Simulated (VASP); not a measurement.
# AlP5 (P-6m2) in VASP: a series of runs, part 2 of 2

VASP 6.6.1.

## 3. Single point, PBE

This run uses another cell than the first one, of 23.72 Å³/atom.

The input, INCAR:

```
PREC = Accurate ; ENCUT = 520
EDIFF = 1E-6 ; ISMEAR = 0
SIGMA = 0.1 ; LREAL = False
LASPH = True ; NELM = 60
ALGO = Normal ; ISIF = 2
LWAVE = False ; LCHARG = False
GGA = PE ; NBANDS = 23
```

The input, KPOINTS:

```
Automatic mesh
0
Gamma
  6 6 1
```

The input, POSCAR:

```
AlP5
1.0
    3.2381298000      0.0000000000      0.0000000000
   -1.6190649000      2.8043026600      0.0000000000
    0.0000000000      0.0000000000     15.6759028800
Al P
1 5
Direct
    0.0000000000      0.0000000000      0.0000000000
    0.3333333300      0.6666666700      0.8205980100
    0.0000000000      0.0000000000      0.6637480300
    0.3333333300      0.6666666700      0.5000000000
    0.0000000000      0.0000000000      0.3362519700
    0.3333333300      0.6666666700      0.1794019900
```

Potentials or basis: VASP PAW PBE potentials, release 64 (Al, P).

Run with:

```console
$ cat potpaw_PBE.64/Al/POTCAR potpaw_PBE.64/P/POTCAR > POTCAR
$ mpirun -np 1 vasp_std > vasp.out
```

OUTCAR:

```text
PREC = Accurate
   ENCUT = 520
   EDIFF = 1E-6
   ISMEAR = 0
   LREAL = False
   LASPH = True
   NELM = 60
   ISIF = 2
   GGA = PE

 ion  position               nearest neighbor table
   1  0.000  0.000  0.000-
   2  0.333  0.667  0.821-
   3  0.000  0.000  0.664-
   4  0.333  0.667  0.500-
   5  0.000  0.000  0.336-
   6  0.333  0.667  0.179-

  LATTYP: Found a hexagonal cell.
 ALAT       =     3.2381298000
 C/A-ratio  =     4.8410359832

  Lattice vectors:

 A1 = (   3.2381298000,   0.0000000000,   0.0000000000)
 A2 = (  -1.6190649000,   2.8043026600,   0.0000000000)
 A3 = (   0.0000000000,   0.0000000000,  15.6759028800)

Analysis of symmetry for initial positions (statically):
=====================================================================
 Subroutine PRICEL returns:
 Original cell was already a primitive cell.

 Routine SETGRP: Setting up the symmetry group for a
 hexagonal supercell.
[... 154 lines left out ...]

  energy without entropy =      -22.60561571  energy(sigma->0) =      -22.63160557

 E-fermi :   4.1568     XC(G=0):  -9.3199

 val. band max:        4.1551365701   @ k =   0.3333   0.1667   0.0000
 cond. band min:       4.2001822127   @ k =   0.3333   0.3333   0.0000
 fundamental gap:      0.0450456426
 Fermi energy:         4.1567751056

 k-point     1 :       0.0000    0.0000    0.0000
  band No.  band energies     occupation
      1      -8.2190      2.00000
      2      -7.8601      2.00000
      3      -7.1133      2.00000
      4      -6.1395      2.00000
      5      -5.4325      2.00000
      6      -2.4480      2.00000
[... 171 lines left out ...]
     22       5.9379      0.00000
     23       6.2379      0.00000

------------------------ aborting loop because EDIFF is reached ----------------------------------------

  FORCE on cell =-STRESS in cart. coord.  units (eV):
  Direction    XX          YY          ZZ          XY          YZ          ZX
  --------------------------------------------------------------------------------------
  -------------------------------------------------------------------------------------
  Total      -15.1043567    -15.1043567    -12.8409157      0.0000000     -0.0000000      0.0000000
  in kB     -170.0047733   -170.0047724   -144.5289597      0.0000000     -0.0000000      0.0000000
  external PRESSURE =    -161.5128351 kB  Pullay stress =       0.0000000 kB

 VOLUME and BASIS-vectors are now :
 -----------------------------------------------------------------------------
  energy-cutoff  :      520.00
  volume of cell :      142.35
      direct lattice vectors                 reciprocal lattice vectors
     3.238129800  0.000000000  0.000000000     0.308820233  0.178297445  0.000000000
    -1.619064900  2.804302660  0.000000000     0.000000000  0.356594891  0.000000000
     0.000000000  0.000000000 15.675902880     0.000000000  0.000000000  0.063792179

 POSITION                                       TOTAL-FORCE (eV/Angst)
 -----------------------------------------------------------------------------------
      0.00000      0.00000      0.00000        -0.000000      0.000000     -0.000000
     -0.00000      1.86954     12.86361         0.000000     -0.000000     -0.461228
      0.00000      0.00000     10.40485        -0.000000      0.000000      0.270389
     -0.00000      1.86954      7.83795        -0.000000      0.000000     -0.000000
      0.00000      0.00000      5.27105        -0.000000      0.000000     -0.270389
     -0.00000      1.86954      2.81229         0.000000     -0.000000      0.461228
 -----------------------------------------------------------------------------------
    total drift:                                0.000012     -0.000007     -0.000000

  FREE ENERGIE OF THE ION-ELECTRON SYSTEM (eV)
  ---------------------------------------------------
  free  energy   TOTEN  =       -22.6575954236 eV

  energy  without entropy=      -22.6056157084  energy(sigma->0) =      -22.63160557
```

OSZICAR:

```text
N       E                     dE             d eps       ncg     rms          rms(c)
DAV:   1     0.811780978780E+02    0.81178E+02   -0.10635E+04   322   0.984E+02
DAV:   2    -0.158399631328E+02   -0.97018E+02   -0.91982E+02   432   0.147E+02
DAV:   3    -0.226429223664E+02   -0.68030E+01   -0.64887E+01   406   0.360E+01
DAV:   4    -0.227792941889E+02   -0.13637E+00   -0.13508E+00   343   0.628E+00
DAV:   5    -0.227815725116E+02   -0.22783E-02   -0.22778E-02   408   0.815E-01    0.389E+00
DAV:   6    -0.228088860200E+02   -0.27314E-01   -0.57511E-01   387   0.348E+00    0.239E+00
DAV:   7    -0.227342629091E+02    0.74623E-01   -0.10037E+00   402   0.402E+00    0.191E+00
DAV:   8    -0.226594340790E+02    0.74829E-01   -0.17699E-01   386   0.211E+00    0.439E-01
DAV:   9    -0.226575137953E+02    0.19203E-02   -0.48028E-02   343   0.941E-01    0.330E-01
DAV:  10    -0.226574704082E+02    0.43387E-04   -0.38538E-03   329   0.296E-01    0.232E-01
DAV:  11    -0.226575601906E+02   -0.89782E-04   -0.58141E-04   371   0.111E-01    0.104E-01
DAV:  12    -0.226575949566E+02   -0.34766E-04   -0.18408E-04   351   0.744E-02    0.219E-02
DAV:  13    -0.226575990576E+02   -0.41010E-05   -0.21040E-05   371   0.233E-02    0.197E-02
DAV:  14    -0.226575974490E+02    0.16086E-05   -0.20547E-06   228   0.668E-03    0.120E-02
DAV:  15    -0.226575952561E+02    0.21930E-05   -0.39367E-06   336   0.820E-03    0.148E-03
DAV:  16    -0.226575954236E+02   -0.16756E-06   -0.31997E-07   161   0.293E-03
   1 F= -.22657595E+02 E0= -.22631606E+02  d E =-.519797E-01
```

Wall time 20 s (1 thread of Intel Xeon 6975P-C (Granite Rapids), shared host); peak memory 0.24 GiB.

Results:

```yaml
Free_energy: -22.6576 eV
Pressure: -16.2 GPa
Largest_force: 0.461 eV/Å
Band_gap_on_the_k_mesh: zero (bands 14 and 15 overlap by 3.46 eV)
```

Forces on the atoms (eV/Å):
```
Al   0.000  0.000  0.000
P    0.000  0.000 -0.461
P    0.000  0.000  0.270
P    0.000  0.000  0.000
P    0.000  0.000 -0.270
P    0.000  0.000  0.461
```

Stress tensor (GPa, compression positive):
```
-17.00   0.00   0.00
  0.00 -17.00   0.00
  0.00   0.00 -14.45
```

Caveat: the k points lie up to 0.40 Å⁻¹ apart, too coarse for converged energies and pressures of a metal.

## 4. Single point, PBE

This run uses another cell than the first one, of 14.79 Å³/atom.

The input, INCAR:

```
SYSTEM = AlP5
  PREC = Accurate
  ENCUT = 520
  EDIFF = 1E-6
  ISMEAR = 0
  SIGMA = 0.1
  LREAL = .False.
  LASPH = .True.
  NELM = 60
  ALGO = Normal
  ISIF = 2
  LWAVE = .False.
  LCHARG = .False.
  GGA = PE
  NBANDS = 23
```

The input, KPOINTS:

```
regular mesh
0
Gamma
  6 6 2
  0 0 0
```

The input, POSCAR:

```
AlP5
1.0
    2.7579715629      0.0000000000      0.0000000000
   -1.3789857814      2.3884734364      0.0000000000
    0.0000000000      0.0000000000     13.4702531917
Al P
1 5
Direct
    0.0000000000      0.0000000000      0.0000000000
    0.3333333333      0.6666666667      0.8404417749
    0.0000000000      0.0000000000      0.6617809426
    0.3333333333      0.6666666667      0.5000000000
    0.0000000000      0.0000000000      0.3382190574
    0.3333333333      0.6666666667      0.1595582251
```

Potentials or basis: VASP PAW PBE potentials, release 64 (Al, P).

Run with:

```console
$ cat potpaw_PBE.64/Al/POTCAR potpaw_PBE.64/P/POTCAR > POTCAR
$ mpirun -np 1 vasp_std > vasp.out
```

OUTCAR:

```text
SYSTEM = AlP5
   PREC = Accurate
   ENCUT = 520
   EDIFF = 1E-6
   ISMEAR = 0
   LREAL = .False.
   LASPH = .True.
   NELM = 60
   ISIF = 2
   GGA = PE

 ion  position               nearest neighbor table
   1  0.000  0.000  0.000-   2 2.67   6 2.67   2 2.67   6 2.67   2 2.67   6 2.67
   2  0.333  0.667  0.840-   1 2.67   1 2.67   1 2.67   3 2.89   3 2.89   3 2.89
   3  0.000  0.000  0.662-   4 2.70   4 2.70   4 2.70   2 2.89   2 2.89   2 2.89
   4  0.333  0.667  0.500-   3 2.70   5 2.70   3 2.70   5 2.70   3 2.70   5 2.70
   5  0.000  0.000  0.338-   4 2.70   4 2.70   4 2.70   6 2.89   6 2.89   6 2.89
   6  0.333  0.667  0.160-   1 2.67   1 2.67   1 2.67   5 2.89   5 2.89   5 2.89

  LATTYP: Found a hexagonal cell.
 ALAT       =     2.7579715629
 C/A-ratio  =     4.8841160558

  Lattice vectors:

 A1 = (   2.7579715629,   0.0000000000,   0.0000000000)
 A2 = (  -1.3789857814,   2.3884734364,   0.0000000000)
 A3 = (   0.0000000000,   0.0000000000,  13.4702531917)

Analysis of symmetry for initial positions (statically):
=====================================================================
 Subroutine PRICEL returns:
 Original cell was already a primitive cell.

 Routine SETGRP: Setting up the symmetry group for a
 hexagonal supercell.

 Subroutine GETGRP returns: Found 12 space group operations
 (whereof 12 operations were pure point group operations)
 out of a pool of 24 trial point group operations.

The static configuration has the point symmetry D_3h.

Analysis of symmetry for dynamics (positions and initial velocities):
=====================================================================
 Subroutine PRICEL returns:
 Original cell was already a primitive cell.

 Routine SETGRP: Setting up the symmetry group for a
 hexagonal supercell.

 Subroutine GETGRP returns: Found 12 space group operations
 (whereof 12 operations were pure point group operations)
 out of a pool of 24 trial point group operations.

The dynamic configuration has the point symmetry D_3h.

 Subroutine INISYM returns: Found 12 space group operations
 (whereof 12 operations are pure point group operations),
 and found     1 'primitive' translations

----------------------------------------------------------------------------------------

                                     Primitive cell

  volume of cell :      88.7332

  direct lattice vectors                    reciprocal lattice vectors
     2.757971563  0.000000000  0.000000000     0.362585319  0.209338732  0.000000000
    -1.378985781  2.388473436  0.000000000     0.000000000  0.418677464  0.000000000
     0.000000000  0.000000000 13.470253192     0.000000000  0.000000000  0.074237654

  length of vectors
     2.757971563  2.757971563 13.470253192     0.418677464  0.418677464  0.074237654

  position of ions in fractional coordinates (direct lattice)
     0.000000000  0.000000000  0.000000000
     0.333333333  0.666666667  0.840441775
     0.000000000  0.000000000  0.661780943
     0.333333333  0.666666667  0.500000000
     0.000000000  0.000000000  0.338219057
     0.333333333  0.666666667  0.159558225

  ion indices of the primitive-cell ions
   primitive index   ion index
                 1           1
[... 38 lines left out ...]
  0.166667  0.166667  0.000000      6.000000
  0.333333  0.166667  0.000000     12.000000
  0.333333  0.333333  0.000000      2.000000
  0.000000  0.000000  0.500000      1.000000
  0.166667  0.000000  0.500000      6.000000
  0.333333  0.000000  0.500000      6.000000
  0.500000  0.000000  0.500000      3.000000
  0.166667  0.166667  0.500000      6.000000
  0.333333  0.166667  0.500000     12.000000
  0.333333  0.333333  0.500000      2.000000
   k-points           NKPTS =     14   k-points in BZ     NKDIM =     14   number of bands    NBANDS=     23
   number of dos      NEDOS =    301   number of ions     NIONS =      6
   total plane-waves  NPLWV =  57600
   dimension x,y,z NGX =    24 NGY =   24 NGZ =  100
   dimension x,y,z NGXF=    48 NGYF=   48 NGZF=  200
   ions per type =               1   5
   NGX,Y,Z   is equivalent  to a cutoff of  14.47, 14.47, 12.34 a.u.
   NGXF,Y,Z  is equivalent  to a cutoff of  28.93, 28.93, 24.68 a.u.
 SYSTEM =  AlP5
   PREC   = accura    normal or accurate (medium, high low for compatibility)
   ISTART =      0    job   : 0-new  1-cont  2-samecut
   ICHARG =      2    charge: 1-file 2-atom 10-const
   ISPIN  =      1    spin polarized calculation?
   LNONCOLLINEAR =      F non collinear calculations
   LSORBIT =      F    spin-orbit coupling
   LASPH  =      T    aspherical Exc in radial PAW
   ENCUT  =  520.0 eV  38.22 Ry    6.18 a.u.   5.13  5.13 25.05*2*pi/ulx,y,z
   NELM   =     60;   NELMIN=  2; NELMDL= -5     # of ELM steps
   EDIFF  = 0.1E-05   stopping-criterion for ELM
   LREAL  =      F    real-space projection
   EDIFFG = 0.1E-04   stopping-criterion for IOM
   NSW    =      0    number of steps for IOM
   IBRION =     -1    ionic relax: 0-MD 1-quasi-New 2-CG
   NFREE  =      0    steps in history (QN), initial steepest desc. (CG)
   ISIF   =      2    stress and relaxation
   ISYM   =      2    0-nonsym 1-usesym 2-fastsym
   POTIM  = 0.5000    time-step for ionic-motion
   TEBEG  =    0.0;   TEEND  =   0.0 temperature during run
   PSTRESS=    0.0 pullay stress
   NELECT =      28.0000    total number of electrons
   NUPDOWN=      -1.0000    fix difference up-down
   EMIN   =  10.00;   EMAX   =-10.00  energy-range for DOS
   EFERMI =   0.00;   METHOD = LEGACY
   ISMEAR =     0;   SIGMA  =   0.10  broadening in eV -4-tet -1-fermi 0-gaus
   EFERMI_NEDOS =   21; number of points for ismear=-14 and -15
   IALGO  =     38    algorithm
   IMIX   =      4    mixing-type and parameters
     AMIX     =   0.40;   BMIX     =  1.00
     AMIX_MAG =   1.60;   BMIX_MAG =  1.00
  volume/ion in A,a.u.               =      14.79        99.80
  Fermi-wavevector in a.u.,A,eV,Ry     =   1.114548  2.106191 16.901398  1.242218
  Thomas-Fermi vector in A             =   2.251144
   LORBIT       =      0    0 simple, 1 ext, 2 COOP (PROOUT), +10 PAW based schemes
   GGA     = PE    functional components
   LHFCALC =     F    Hartree Fock is set to
   AEXX    =    0.0000 exact exchange contribution
   IVDW    =     0    specifies the selected vdW correction
   LEPSILON=     F    determine dielectric tensor
   LRPA    =     F    only Hartree local field effects (RPA)
 non-spin polarized calculation
 Gauss-broadening in eV      SIGMA  =   0.10
  energy-cutoff  :      520.00
  volume of cell :       88.73
 maximum number of plane-waves:      2409
 NGX is ok and might be reduce to    24

 number of electron      27.9999996 magnetization

 Free energy of the ion-electron system (eV)
  ---------------------------------------------------
  ext. energy  EPLUGINS =         0.00000000
  ---------------------------------------------------
  free energy    TOTEN  =       -26.97539988 eV

  energy without entropy =      -26.95904326  energy(sigma->0) =      -26.96722157

 E-fermi :   9.5915     XC(G=0): -11.2605

 val. band max:        9.5631297438   @ k =   0.3333   0.3333   0.0000
 cond. band min:       9.6705453031   @ k =   0.1667   0.0000   0.5000
 fundamental gap:      0.1074155593
 Fermi energy:         9.5914802962

 k-point     1 :       0.0000    0.0000    0.0000
  band No.  band energies     occupation
      1      -6.6424      2.00000
      2      -5.5530      2.00000
      3      -5.1927      2.00000
      4      -3.8430      2.00000
      5      -2.4053      2.00000
      6       1.0396      2.00000
[... 353 lines left out ...]
     22      11.9370      0.00000
     23      14.4793      0.00000

------------------------ aborting loop because EDIFF is reached ----------------------------------------

  FORCE on cell =-STRESS in cart. coord.  units (eV):
  Direction    XX          YY          ZZ          XY          YZ          ZX
  --------------------------------------------------------------------------------------
  -------------------------------------------------------------------------------------
  Total       -0.0759013     -0.0759013      0.0115096     -0.0000000      0.0000000      0.0000000
  in kB       -1.3704841     -1.3704841      0.2078196     -0.0000000      0.0000000      0.0000000
  external PRESSURE =      -0.8443829 kB  Pullay stress =       0.0000000 kB

 VOLUME and BASIS-vectors are now :
 -----------------------------------------------------------------------------
  energy-cutoff  :      520.00
  volume of cell :       88.73
      direct lattice vectors                 reciprocal lattice vectors
     2.757971563  0.000000000  0.000000000     0.362585319  0.209338732  0.000000000
    -1.378985781  2.388473436  0.000000000     0.000000000  0.418677464  0.000000000
     0.000000000  0.000000000 13.470253192     0.000000000  0.000000000  0.074237654

 POSITION                                       TOTAL-FORCE (eV/Angst)
 -----------------------------------------------------------------------------------
      0.00000      0.00000      0.00000         0.000000     -0.000000      0.000000
     -0.00000      1.59232     11.32096        -0.000000      0.000000      0.013934
      0.00000      0.00000      8.91436         0.000000     -0.000000     -0.029517
     -0.00000      1.59232      6.73513        -0.000000      0.000000      0.000000
      0.00000      0.00000      4.55590         0.000000     -0.000000      0.029517
     -0.00000      1.59232      2.14929         0.000000      0.000000     -0.013934
 -----------------------------------------------------------------------------------
    total drift:                                0.000000     -0.000000     -0.000000

  FREE ENERGIE OF THE ION-ELECTRON SYSTEM (eV)
  ---------------------------------------------------
  free  energy   TOTEN  =       -26.9753998781 eV

  energy  without entropy=      -26.9590432570  energy(sigma->0) =      -26.96722157
```

It took 27 s on 1 thread of Intel Xeon 6975P-C (Granite Rapids), shared host; peak memory 0.22 GiB.

What came out:

* Free energy: -26.9754 eV
* Pressure: -0.1 GPa
* Largest force: 0.030 eV/Å
* Band gap on the k mesh: zero (bands 14 and 15 overlap by 7.92 eV)

Forces on the atoms (eV/Å):
```
Al   0.000  0.000  0.000
P    0.000  0.000  0.014
P    0.000  0.000 -0.030
P    0.000  0.000  0.000
P    0.000  0.000  0.030
P    0.000  0.000 -0.014
```

Levels at points of the mesh, in eV from the Fermi level:
| k point | band 12 | band 13 | band 14 | band 15 | band 16 | band 17 |
| --- | --- | --- | --- | --- | --- | --- |
| (0.00, 0.00, 0.00) | 4.36 | 4.36 | 5.11 | 5.11 | 5.34 | 5.34 |
| (0.50, 0.00, 0.00) | -2.87 | -1.65 | -0.79 | 0.53 | 1.01 | 1.48 |
| (0.00, 0.00, 0.50) | 4.36 | 5.05 | 5.05 | 5.27 | 5.45 | 5.45 |
| (0.50, 0.00, 0.50) | -2.56 | -1.18 | -0.45 | 0.54 | 0.73 | 1.00 |

Caveat: the k points lie up to 0.44 Å⁻¹ apart, too coarse for converged energies and pressures of a metal.

## 5. Overview

```tsv
cell	k mesh	gap on the mesh (eV)	pressure (GPa)	largest force (eV/Å)
a = 2.729, b = 2.729, c = 13.687 Å, angles 90.0, 90.0, 120.0°, 6 atoms, atomic positions A	6 × 6 × 1	none	-0.1	0.01
a = 3.238, b = 3.238, c = 15.676 Å, angles 90.0, 90.0, 120.0°, 6 atoms, atomic positions B	6 × 6 × 1	none	-16.2	0.46
a = 2.758, b = 2.758, c = 13.470 Å, angles 90.0, 90.0, 120.0°, 6 atoms, atomic positions C	6 × 6 × 2	none	-0.1	0.03
```

Alike in all rows: task single point; level PBE; potentials or basis VASP PAW PBE potentials, release 64 (Al, P); no spin polarisation; cutoff (eV) 520; smearing gaussian 0.1 eV.

Caveats: all runs use coarse meshes.

Total energies depend on the potentials used, so only differences within one code and one set of settings carry meaning.

The gap in the log of VASP goes by the Fermi energy; the results here count the filled bands.